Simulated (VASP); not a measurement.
Input of a VASP 6.6.1 run:

Contents of POSCAR:

```
NbP
1.0
   -1.6842997315      1.6842997315      5.8148831675
    1.6842997315     -1.6842997315      5.8148831675
    1.6842997315      1.6842997315     -5.8148831675
Nb P
2 2
Direct
    0.4996867809      0.4996867809      0.0000000000
    0.2496867809      0.7496867809      0.5000000000
    0.0829417891      0.0829417891      0.0000000000
    0.8329417891      0.3329417891      0.5000000000
```

File INCAR.step1:

```
PREC = Accurate
ENCUT = 550
ISMEAR = 0
SIGMA = 0.05
LREAL = F
LASPH = T
NELM = 120
NBANDS = 26
GGA = PE
ALGO = Normal
EDIFF = 1E-5
LWAVE = T
LCHARG = F
GGA_COMPAT = F
```

The input INCAR.step2:

```
PREC = Accurate
ENCUT = 550
EDIFF = 1E-6
ISMEAR = 0
SIGMA = 0.05
LREAL = F
LASPH = T
NELM = 120
ALGO = Normal
ISIF = 2
LWAVE = F
LCHARG = F
METAGGA = R2SCAN
LMIXTAU = T
IVDW = 13
VDW_S6 = 1.0
VDW_S8 = 0.6018749
VDW_A1 = 0.51559235
VDW_A2 = 5.77342911
NBANDS = 26
ISTART = 1
GGA_COMPAT = F
```

The input KPOINTS:

```
Automatic mesh
0
Gamma
  10 10 10
```

Potentials or basis: VASP PAW PBE potentials, release 64 (Nb_sv, P).

Command:

```console
$ cat potpaw_PBE.64/Nb_sv/POTCAR potpaw_PBE.64/P/POTCAR > POTCAR
$ cp INCAR.step1 INCAR
$ mpirun -np 1 vasp_std > vasp.out
$ cp INCAR.step2 INCAR
$ mpirun -np 1 vasp_std > vasp.out
```

(1) What does it give for the band gap on the k mesh?

(2) What does it give for the dispersion energy per atom?

Answers

(1) zero (bands 18 and 19 overlap by 0.12 eV).

(2) -0.145 eV.

Caveat: the cell stands under tension.

The r2SCAN+D4 single point behind this (4 atoms in its input) took 43 min of wall time on one MPI rank of virtual AMD Turin. The host was shared, so the time is rough.
